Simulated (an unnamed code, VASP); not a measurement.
**Two plane-wave programs on Hf**

```xyz
2
Lattice="3.1156 0.0000 0.0000 -1.5578 2.6982 0.0000 0.0000 0.0000 4.9603" Properties=species:S:1:pos:R:3 pbc="T T T"
Hf    0.0000    1.7988    1.2401
Hf    1.5578    0.8994    3.7202
```

Alike in both runs: functional LDA; k mesh 12 × 12 × 8; occupations fermi-dirac, width 0.15 eV; no spin polarisation.

The unnamed code relaxed the structure, and its values are those at the end. VASP's run is a single point on that final structure, the one shown.

```csv
,VASP,unnamed code
version,VASP 6.6.1,unnamed code
potentials or method,"VASP PAW LDA potentials, release 64 (Hf_pv), cutoff 520 eV","scalar-relativistic, plane waves, PAW"
valence electrons in the cell,20,52
```

The unnamed code gave:

* gap on the k mesh at the Fermi level (eV): none
* pressure (GPa): 0.0

**Question.** What did VASP give for the same quantities?

**Answer.** gap on the k mesh at the Fermi level (eV): none; pressure (GPa): 0.1.

LDA's correlation is that of Perdew and Zunger in VASP and of Perdew and Wang (1992) in the unnamed code. A gap of «none» marks a metal or a gap that the smearing closes. VASP's potentials hold 20 valence electrons a cell and the unnamed code's 52, so a difference there can come from the potentials and not from the codes.

Spin-orbit coupling is off throughout.

Run times:

- unnamed code: 4.6 s of wall time on 4 threads of an Intel Xeon Platinum 8488C (Sapphire Rapids), started by `dft run input.yaml --threads 4 --pin off --max-ram 10240MiB --backend cpu --events-out ev --progress --plain --runs-dir out`.

Each run was timed once on a host shared with other jobs, which can slow it. The unnamed code's time covers its whole relaxation, of 4 steps. The unnamed code was a development build. These times show the scale of the cost.
